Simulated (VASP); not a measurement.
A run of VASP 6.6.1 is set up as follows.

File INCAR:

```
SYSTEM = LiH
ALGO     = Normal         ! electronic algorithm
EDIFF    = 1E-6           ! SCF threshold, eV
ENCUT    = 750            ! plane-wave cutoff, eV
GGA      = PE             ! functional
GGA_COMPAT= .False.      
ISIF     = 2              ! what is computed and relaxed
ISMEAR   = 0              ! smearing method
LASPH    = .True.         ! aspherical terms in the spheres
LCHARG   = .True.         ! write CHGCAR
LELF     = .True.         ! ELF
LREAL    = .False.        ! projectors in reciprocal space
LVHAR    = .True.       
LWAVE    = .False.        ! write WAVECAR
NBANDS   = 9              ! bands
NELM     = 120            ! most SCF steps
PREC     = Accurate       ! precision mode
SIGMA    = 0.02           ! smearing width, eV
```

KPOINTS

```
k-points
0
Gamma
  10 10 10
  0 0 0
```

The input POSCAR:

```
LiH
1.0
    0.0000000000      2.0042606808      2.0042606808
    2.0042606808      0.0000000000      2.0042606808
    2.0042606808      2.0042606808      0.0000000000
Li H
1 1
Direct
    0.0000000000      0.0000000000      0.0000000000
    0.5000000000      0.5000000000      0.5000000000
```

Potentials or basis: VASP PAW PBE potentials, release 64 (Li_sv, H).

The run is started by

```bash
$ cat potpaw_PBE.64/Li_sv/POTCAR potpaw_PBE.64/H/POTCAR > POTCAR
$ mpirun -np 1 vasp_std > vasp.out
```

(1) Predict the band gap on the k mesh.

(2) Estimate the pressure.

Answers

(1) 2.98 eV.

(2) -0.2 GPa.

Time and hardware: the PBE single point behind this (2 atoms in its input) took 9.7 s on one MPI rank of AMD EPYC 7R13 (Zen 3). The host was shared, so the time is rough.
